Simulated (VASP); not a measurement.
**Cu2O: single point with r2SCAN+D4**

Cu2O:

```
Cu O
1.0
     4.17304    0.00000    0.00000
     0.00000    4.17304    0.00000
     0.00000    0.00000    4.17304
Cu O
4 2
Direct
  0.75000 0.25000 0.75000
  0.75000 0.75000 0.25000
  0.25000 0.75000 0.75000
  0.25000 0.25000 0.25000
  0.50000 0.50000 0.50000
  0.00000 0.00000 0.00000
```

- Program: VASP 6.6.1
- Task: single point
- Functional: r2SCAN
- Dispersion: D4
- Potentials or basis: VASP PAW PBE potentials, release 64 (Cu_sv_GW, O)
- Cutoff: 900 eV
- k mesh: 6 × 6 × 6
- Occupations: fermi-dirac, width 0.05 eV
- Spin: no spin polarisation
- Dipole correction: no
- Further INCAR settings: ALGO = Normal; EDIFF = 1e-06; NBANDS = 53

```json
{"Pressure": "5.8 GPa", "Band gap on the k mesh": "0.92 eV", "Dispersion energy per atom": "-0.130 eV"}
```

Levels at points of the mesh, in eV from the valence-band top:
```tsv
k point	band 40	band 41	band 42	band 43	band 44	band 45	band 46	band 47	band 48	band 49
(0.00, 0.00, 0.00)	-1.81	-1.81	0.00	0.00	0.00	0.92	1.22	1.22	8.82	8.82
(0.50, 0.00, 0.00)	-1.94	-1.40	-1.40	-0.42	-0.42	2.66	2.66	4.45	4.45	8.18
(0.50, 0.50, 0.00)	-1.71	-1.42	-1.42	-0.72	-0.72	2.21	2.21	4.26	4.26	7.39
(0.50, 0.50, 0.50)	-1.86	-0.97	-0.65	-0.65	-0.65	2.59	2.59	2.59	5.46	5.46
```

Run time: 15 min on 1 thread of Intel(R) Xeon(R) Platinum 8488C (Sapphire Rapids) (shared host), peak memory 0.38 GiB.

Caveat: the cell stands under pressure; the PAW data sets were made with another functional, which shifts forces and pressure a little. A k mesh can miss the band edges.
